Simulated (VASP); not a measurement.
Input of a VASP 6.6.1 run:

File INCAR:

```
PREC = Accurate ; ENCUT = 500
EDIFF = 1E-6 ; ISMEAR = 1
SIGMA = 0.1 ; LREAL = F
LASPH = T ; NELM = 120
ALGO = Normal ; ISIF = 2
LWAVE = F ; LCHARG = F
GGA = PS ; NBANDS = 12
GGA_COMPAT = F
```

The input KPOINTS:

```
regular mesh
0
Gamma
  6 6 6
```

File POSCAR:

```
Al
1.0
    3.9687718300      0.0000000000      0.0000000000
    0.0000000000      3.9687718300      0.0000000000
    0.0000000000      0.0000000000      3.9687718300
Al
3
Direct
    0.0000000000      0.5000000000      0.5000000000
    0.5000000000      0.0000000000      0.5000000000
    0.5000000000      0.5000000000      0.0000000000
```

Potentials or basis: VASP PAW PBE potentials, release 64 (Al).

Command:

```console
$ cat potpaw_PBE.64/Al/POTCAR > POTCAR
$ mpirun -np 1 vasp_std > vasp.out
```

(1) Predict the pressure.

## Answers

(1) -3.9 GPa.

Caveat: the PAW data sets were made with another functional, which shifts forces and pressure a little.

Timing: the PBEsol single point behind this (3 atoms in its input) needed 10 s on one MPI rank of Intel Xeon Platinum 8259CL (Skylake/Cascade Lake). The host was shared, so the time is rough.
